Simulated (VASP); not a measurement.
# TaSi2 (C222) in VASP: single point with PBEsol

Aim: the single point of TaSi2 with PBEsol.

Program: VASP 6.6.1. These are calculated values, not measurements. Logs are shortened: lines on timing, memory, paths and dates and some standing lists are left out, and cuts for length are marked.

**1. The cell of the first run**

The structure is orthorhombic, space group C222 (No. 21). Conventional cell: a = 4.761 Å, b = 8.246 Å, c = 12.812 Å, α = 90.00°, β = 90.00°, γ = 90.00°. Within 3.1 Å of Ta (site symmetry 2) lie 10 Si at 2.35 to 2.81 Å and 2 Ta at 3.04 Å. Within 3.4 Å of Ta (site symmetry 2) lie 10 Si at 2.60 to 2.81 Å and 4 Ta at 3.23 Å. Within 3.4 Å of Ta (site symmetry 2) lie 10 Si at 2.60 to 2.81 Å and 4 Ta at 3.23 Å. Si (site symmetry 1) has 6 Si at 2.30 to 2.95 Å and 5 Ta at 2.35 to 2.81 Å within 3.0 Å. Si (site symmetry 1) has 9 Si at 2.55 to 3.31 Å and 5 Ta at 2.60 to 2.81 Å within 3.4 Å. Si (site symmetry 1) has 9 Si at 2.55 to 3.31 Å and 5 Ta at 2.60 to 2.81 Å within 3.4 Å.

**2. Single point, PBEsol (the distance across one plane changed)**

INCAR

```
ALGO = Normal
EDIFF = 1E-7
ENCUT = 520
GGA = PS
ISIF = 2
ISMEAR = 0
LASPH = T
LCHARG = T
LELF = T
LREAL = Auto
LVHAR = T
LWAVE = F
NBANDS = 72
NELM = 80
PREC = Accurate
SIGMA = 0.15
```

KPOINTS

```
k-points
0
Gamma
  9 9 3
```

POSCAR

```
TaSi2
1.0
   -4.7608595400      0.0000000000      0.0000000000
   -2.3804297700     -4.1230253055      0.0000000000
    0.0000000000      0.0000000000     12.8115682148
Ta Si
6 12
Direct
    0.5000000000      1.0000000000      0.0853017517
    0.5000000000      1.0000000000      0.5970099202
    0.0000000000      0.5000000000      0.2558711412
    0.0000000000      0.5000000000      0.7675793098
    0.5000000000      0.5000000000      0.9381486993
    0.5000000000      0.5000000000      0.4264405307
    0.1592675414      0.6814649172      0.0853017517
    0.1592675414      0.6814649172      0.5970099202
    0.3185350828      0.8407324586      0.2558711412
    0.3185350828      0.8407324586      0.7675793098
    0.1592675414      0.1592675414      0.9381486993
    0.1592675414      0.1592675414      0.4264405307
    0.8407324586      0.3185350828      0.0853017517
    0.8407324586      0.3185350828      0.5970099202
    0.6814649172      0.1592675414      0.2558711412
    0.6814649172      0.1592675414      0.7675793098
    0.8407324586      0.8407324586      0.9381486993
    0.8407324586      0.8407324586      0.4264405307
```

Potentials or basis: VASP PAW PBE potentials, release 64 (Ta_pv, Si).

The run is started by

```
$ cat potpaw_PBE.64/Ta_pv/POTCAR potpaw_PBE.64/Si/POTCAR > POTCAR
$ mpirun -np 1 vasp_std > vasp.out
```

OUTCAR:

```text
EDIFF = 1E-7
   ENCUT = 520
   GGA = PS
   ISIF = 2
   ISMEAR = 0
   LASPH = T
   LREAL = Auto
   NELM = 80
   PREC = Accurate

 ion  position               nearest neighbor table
   1  0.500  0.000  0.085-  11 2.35  17 2.35  15 2.60   9 2.60  13 2.72   7 2.72   7 2.72  13 2.72
                            13 2.81   7 2.81   5 3.04   5 3.04   3 3.23   3 3.23
   2  0.500  0.000  0.597-  12 2.60  18 2.60  16 2.60  10 2.60  14 2.72   8 2.72   8 2.72  14 2.72
                            14 2.81   8 2.81   6 3.23   6 3.23   4 3.23   4 3.23
   3  0.000  0.500  0.256-   7 2.60  13 2.60  12 2.60  18 2.60  15 2.72   9 2.72  15 2.72   9 2.72
                            15 2.81   9 2.81   6 3.23   6 3.23   1 3.23   1 3.23
   4  0.000  0.500  0.768-  11 2.60  17 2.60  14 2.60   8 2.60  16 2.72  10 2.72  16 2.72  10 2.72
                            16 2.81  10 2.81   5 3.23   5 3.23   2 3.23   2 3.23
   5  0.500  0.500  0.938-   7 2.35  13 2.35  10 2.60  16 2.60  11 2.72  17 2.72  17 2.72  11 2.72
                            11 2.81  17 2.81   1 3.04   1 3.04   4 3.23   4 3.23
   6  0.500  0.500  0.426-   8 2.60  14 2.60   9 2.60  15 2.60  12 2.72  18 2.72  18 2.72  12 2.72
                            12 2.81  18 2.81   3 3.23   3 3.23   2 3.23   2 3.23
   7  0.159  0.681  0.085-  17 2.30   5 2.35   9 2.55   3 2.60  13 2.63   1 2.72   1 2.72   1 2.81
                            13 2.81  13 2.81  11 2.95  11 3.12
   8  0.159  0.681  0.597-  18 2.55  10 2.55   6 2.60   4 2.60  14 2.63   2 2.72   2 2.72   2 2.81
                            14 2.81  14 2.81
   9  0.319  0.841  0.256-   7 2.55  12 2.55   1 2.60   6 2.60  15 2.63   3 2.72   3 2.72   3 2.81
[... 5 lines left out ...]
  12  0.159  0.159  0.426-  14 2.55   9 2.55   2 2.60   3 2.60  18 2.63   6 2.72   6 2.72   6 2.81
                            18 2.81  18 2.81
  13  0.841  0.319  0.085-  11 2.30   5 2.35  15 2.55   3 2.60   7 2.63   1 2.72   1 2.72   1 2.81
                             7 2.81   7 2.81  17 2.95  17 3.12
  14  0.841  0.319  0.597-  12 2.55  16 2.55   6 2.60   4 2.60   8 2.63   2 2.72   2 2.72   2 2.81
                             8 2.81   8 2.81
  15  0.681  0.159  0.256-  13 2.55  18 2.55   1 2.60   6 2.60   9 2.63   3 2.72   3 2.72   3 2.81
                             9 2.81   9 2.81
  16  0.681  0.159  0.768-  17 2.55  14 2.55   5 2.60   2 2.60  10 2.63   4 2.72   4 2.72   4 2.81
                            10 2.81  10 2.81
  17  0.841  0.841  0.938-   7 2.30   1 2.35  16 2.55   4 2.60  11 2.63   5 2.72   5 2.72   5 2.81
                            11 2.81  11 2.81  13 2.95  13 3.12
  18  0.841  0.841  0.426-   8 2.55  15 2.55   2 2.60   3 2.60  12 2.63   6 2.72   6 2.72   6 2.81
                            12 2.81  12 2.81

  LATTYP: Found a hexagonal cell.
 ALAT       =     4.7608595400
 C/A-ratio  =     2.6910199948

  Lattice vectors:

 A1 = (   2.3804297700,   4.1230253055,   0.0000000000)
 A2 = (  -4.7608595400,   0.0000000000,   0.0000000000)
 A3 = (   0.0000000000,   0.0000000000,  12.8115682148)

Analysis of symmetry for initial positions (statically):
=====================================================================
 Subroutine PRICEL returns:
 Original cell was already a primitive cell.

 Routine SETGRP: Setting up the symmetry group for a
 hexagonal supercell.

 Subroutine GETGRP returns: Found  4 space group operations
 (whereof  2 operations were pure point group operations)
 out of a pool of 24 trial point group operations.

The static configuration has the point symmetry C_2 .
 The point group associated with its full space group is D_2 .

Analysis of symmetry for dynamics (positions and initial velocities):
=====================================================================
 Subroutine PRICEL returns:
 Original cell was already a primitive cell.

 Routine SETGRP: Setting up the symmetry group for a
 hexagonal supercell.

 Subroutine GETGRP returns: Found  4 space group operations
 (whereof  2 operations were pure point group operations)
 out of a pool of 24 trial point group operations.

The dynamic configuration has the point symmetry C_2 .
 The point group associated with its full space group is D_2 .

 Subroutine INISYM returns: Found  4 space group operations
 (whereof  2 operations are pure point group operations),
 and found     1 'primitive' translations

----------------------------------------------------------------------------------------

                                     Primitive cell

  volume of cell :     251.4801

  direct lattice vectors                    reciprocal lattice vectors
    -4.760859540  0.000000000  0.000000000    -0.210046104  0.121270175  0.000000000
    -2.380429770 -4.123025305  0.000000000     0.000000000 -0.242540350  0.000000000
     0.000000000  0.000000000 12.811568215     0.000000000  0.000000000  0.078054457

  length of vectors
     4.760859540  4.760859540 12.811568215     0.242540350  0.242540350  0.078054457

  position of ions in fractional coordinates (direct lattice)
[... 55 lines left out ...]
  Length of vectors
     0.026948928  0.026948928  0.026018152

  Shift w.r.t. Gamma in fractional coordinates (k-lattice)
     0.000000000  0.000000000  0.000000000

 Subroutine IBZKPT returns following result:
 ===========================================

 Found     50 irreducible k-points:

 Following reciprocal coordinates:
            Coordinates               Weight
  0.000000  0.000000  0.000000      1.000000
  0.111111  0.000000  0.000000      2.000000
  0.111111  0.111111  0.000000      4.000000
  0.222222  0.000000  0.000000      2.000000
  0.222222  0.222222  0.000000      4.000000
  0.333333  0.000000  0.000000      2.000000
[... 16 lines left out ...]
  0.333333 -0.444444  0.000000      4.000000
 -0.222222  0.333333  0.000000      4.000000
 [... further k-points ...]
   k-points           NKPTS =     50   k-points in BZ     NKDIM =     50   number of bands    NBANDS=     72
   number of dos      NEDOS =    301   number of ions     NIONS =     18
   total plane-waves  NPLWV = 124416
   dimension x,y,z NGX =    36 NGY =   36 NGZ =   96
   dimension x,y,z NGXF=    72 NGYF=   72 NGZF=  192
   ions per type =               6  12
   NGX,Y,Z   is equivalent  to a cutoff of  12.57, 12.57, 12.46 a.u.
   NGXF,Y,Z  is equivalent  to a cutoff of  25.14, 25.14, 24.91 a.u.
 SYSTEM =  unknown system
   PREC   = accura    normal or accurate (medium, high low for compatibility)
   ISTART =      0    job   : 0-new  1-cont  2-samecut
   ICHARG =      2    charge: 1-file 2-atom 10-const
   ISPIN  =      1    spin polarized calculation?
   LNONCOLLINEAR =      F non collinear calculations
   LSORBIT =      F    spin-orbit coupling
   LASPH  =      T    aspherical Exc in radial PAW
   ENCUT  =  520.0 eV  38.22 Ry    6.18 a.u.   8.85  8.85 23.82*2*pi/ulx,y,z
   NELM   =     80;   NELMIN=  2; NELMDL= -5     # of ELM steps
   EDIFF  = 0.1E-06   stopping-criterion for ELM
   LREAL  =      T    real-space projection
   EDIFFG = 0.1E-05   stopping-criterion for IOM
   NSW    =      0    number of steps for IOM
   IBRION =     -1    ionic relax: 0-MD 1-quasi-New 2-CG
   NFREE  =      0    steps in history (QN), initial steepest desc. (CG)
   ISIF   =      2    stress and relaxation
   ISYM   =      2    0-nonsym 1-usesym 2-fastsym
   POTIM  = 0.5000    time-step for ionic-motion
   TEBEG  =    0.0;   TEEND  =   0.0 temperature during run
   PSTRESS=    0.0 pullay stress
   NELECT =     114.0000    total number of electrons
   NUPDOWN=      -1.0000    fix difference up-down
   EMIN   =  10.00;   EMAX   =-10.00  energy-range for DOS
   EFERMI =   0.00;   METHOD = LEGACY
   ISMEAR =     0;   SIGMA  =   0.15  broadening in eV -4-tet -1-fermi 0-gaus
   EFERMI_NEDOS =   21; number of points for ismear=-14 and -15
   IALGO  =     38    algorithm
   IMIX   =      4    mixing-type and parameters
     AMIX     =   0.40;   BMIX     =  1.00
     AMIX_MAG =   1.60;   BMIX_MAG =  1.00
  volume/ion in A,a.u.               =      13.97        94.28
  Fermi-wavevector in a.u.,A,eV,Ry     =   1.257598  2.376516 21.518337  1.581553
  Thomas-Fermi vector in A             =   2.391249
   LORBIT       =      0    0 simple, 1 ext, 2 COOP (PROOUT), +10 PAW based schemes
   GGA     = PS    functional components
   LHFCALC =     F    Hartree Fock is set to
   AEXX    =    0.0000 exact exchange contribution
   IVDW    =     0    specifies the selected vdW correction
   LEPSILON=     F    determine dielectric tensor
   LRPA    =     F    only Hartree local field effects (RPA)
 non-spin polarized calculation
 Gauss-broadening in eV      SIGMA  =   0.15
  energy-cutoff  :      520.00
  volume of cell :      251.48
 maximum number of plane-waves:      6816
   NGX = 17   NGY = 17   NGZ = 47

 number of electron     113.9999999 magnetization

 Free energy of the ion-electron system (eV)
  ---------------------------------------------------
  ext. energy  EPLUGINS =         0.00000000
  ---------------------------------------------------
  free energy    TOTEN  =      -153.26772381 eV

  energy without entropy =     -153.18695883  energy(sigma->0) =     -153.22734132

 E-fermi :   9.6372     XC(G=0): -12.3019

 val. band max:        9.6364810965   @ k =   0.3333   0.4444   0.3333
 cond. band min:       9.6416620206   @ k =  -0.4444   0.2222   0.0000
 fundamental gap:      0.0051809241
 Fermi energy:         9.6372074185

 k-point     1 :       0.0000    0.0000    0.0000
  band No.  band energies     occupation
      1     -24.6685      2.00000
      2     -24.6168      2.00000
      3     -24.5964      2.00000
      4     -24.5653      2.00000
      5     -24.5648      2.00000
      6     -24.5634      2.00000
[... 1717 lines left out ...]
     68      12.1677      0.00000
     69      12.3072      0.00000

 [... further k-points ...]

 [bands above 69 left out]

------------------------ aborting loop because EDIFF is reached ----------------------------------------

  FORCE on cell =-STRESS in cart. coord.  units (eV):
  Direction    XX          YY          ZZ          XY          YZ          ZX
  --------------------------------------------------------------------------------------
  -------------------------------------------------------------------------------------
  Total        7.7773432      4.1849609     25.4682299     -3.1110943      0.0000000      0.0000000
  in kB       49.5493754     26.6623442    162.2578366    -19.8207505      0.0000000      0.0000000
  external PRESSURE =      79.4898521 kB  Pullay stress =       0.0000000 kB

 VOLUME and BASIS-vectors are now :
 -----------------------------------------------------------------------------
  energy-cutoff  :      520.00
  volume of cell :      251.48
      direct lattice vectors                 reciprocal lattice vectors
    -4.760859540  0.000000000  0.000000000    -0.210046104  0.121270175  0.000000000
    -2.380429770 -4.123025305  0.000000000     0.000000000 -0.242540350  0.000000000
     0.000000000  0.000000000 12.811568215     0.000000000  0.000000000  0.078054457

 POSITION                                       TOTAL-FORCE (eV/Angst)
 -----------------------------------------------------------------------------------
     -2.38043      0.00000      1.09285         0.000000      0.000000      4.422316
     -2.38043      0.00000      7.64863         0.000000      0.000000     -0.134846
     -1.19021     -2.06151      3.27811         0.000000      0.000000      0.340054
     -1.19021     -2.06151      9.83389         0.000000      0.000000     -0.340054
     -3.57064     -2.06151     12.01916         0.000000      0.000000     -4.422316
     -3.57064     -2.06151      5.46337         0.000000      0.000000      0.134846
[... 10 lines left out ...]
     -6.00391     -3.46636     12.01916        -0.492066      0.381344     -3.047011
     -6.00391     -3.46636      5.46337        -0.008763      0.025528     -0.015346
 -----------------------------------------------------------------------------------
    total drift:                               -0.000000     -0.000000     -0.000008

  FREE ENERGIE OF THE ION-ELECTRON SYSTEM (eV)
  ---------------------------------------------------
  free  energy   TOTEN  =      -153.2677238115 eV

  energy  without entropy=     -153.1869588298  energy(sigma->0) =     -153.22734132
```

It took 13 min on 1 thread of Intel Xeon 6975P-C (Granite Rapids), shared host; peak memory 0.68 GiB.

What came out:

```
Free energy            : -153.2677 eV
Pressure               : 7.9 GPa
Largest force          : 4.422 eV/Å
Band gap on the k mesh : zero (bands 57 and 58 overlap by 0.52 eV)
```

Forces in eV/Å, atoms in the order of the input:
```
Ta   0.000  0.000  4.422
Ta   0.000  0.000 -0.135
Ta   0.000  0.000  0.340
Ta   0.000  0.000 -0.340
Ta   0.000  0.000 -4.422
Ta   0.000  0.000  0.135
Si   0.576 -0.235  3.047
Si   0.026  0.005  0.015
Si   0.081  0.059  0.155
Si  -0.011 -0.100 -0.155
Si   0.492 -0.381 -3.047
Si   0.009 -0.026 -0.015
Si  -0.576  0.235  3.047
Si  -0.026 -0.005  0.015
Si  -0.081 -0.059  0.155
Si   0.011  0.100 -0.155
Si  -0.492  0.381 -3.047
Si  -0.009  0.026 -0.015
```

Levels at points of the mesh, in eV from the Fermi level:
```
           k point  band 54  band 55  band 56  band 57  band 58  band 59  band 60  band 61
(0.00, 0.00, 0.00)    -2.02    -1.84    -1.83    -1.49     0.77     1.30     1.37     2.64
```

Caveat: the cell differs from its parent crystal (the distance across one plane changed); the stress differs along the axes, from 3 to 16 GPa; the PAW data sets were made with another functional, which shifts forces and pressure a little; spin-orbit coupling is left out, which moves the levels of the heavy elements.
